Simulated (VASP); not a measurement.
A run of VASP 6.6.1:

INCAR

```
SYSTEM = CdP3
  ALGO = Fast
  EDIFF = 1E-6
  ENCUT = 520
  GGA = PE
  ISIF = 2
  ISMEAR = 0
  LASPH = .True.
  LCHARG = .False.
  LREAL = .False.
  LWAVE = .False.
  NBANDS = 37
  NELM = 80
  PREC = Accurate
  SIGMA = 0.1
```

KPOINTS

```
k-points
0
Gamma
  6 6 8
  0 0 0
```

File POSCAR:

```
CdP3
1.0
    6.9243456223      0.0000000000      0.0000000000
   -3.4621728111      5.9966592135      0.0000000000
    0.0000000000      0.0000000000      5.1156581619
Cd P
2 6
Direct
    0.3333333333      0.6666666667      0.2500000000
    0.6666666667      0.3333333333      0.7500000000
    0.9601056638      0.1616126048      0.2500000000
    0.7984930590      0.9601056638      0.7500000000
    0.8383873952      0.7984930590      0.2500000000
    0.0398943362      0.8383873952      0.7500000000
    0.2015069410      0.0398943362      0.2500000000
    0.1616126048      0.2015069410      0.7500000000
```

Potentials or basis: VASP PAW PBE potentials, release 64 (Cd, P).

Command:

```console
$ cat potpaw_PBE.64/Cd/POTCAR potpaw_PBE.64/P/POTCAR > POTCAR
$ mpirun -np 1 vasp_std > vasp.out
```

Hardware: 1 thread of Oxide Virtual Turin-like Processor (shared host).

Q: Estimate the wall time of this run.

A: It took 11 min on 1 thread of Oxide Virtual Turin-like Processor, with other jobs on the host, peak memory 0.43 GiB. Counts: scf iterations 14, k points 40.
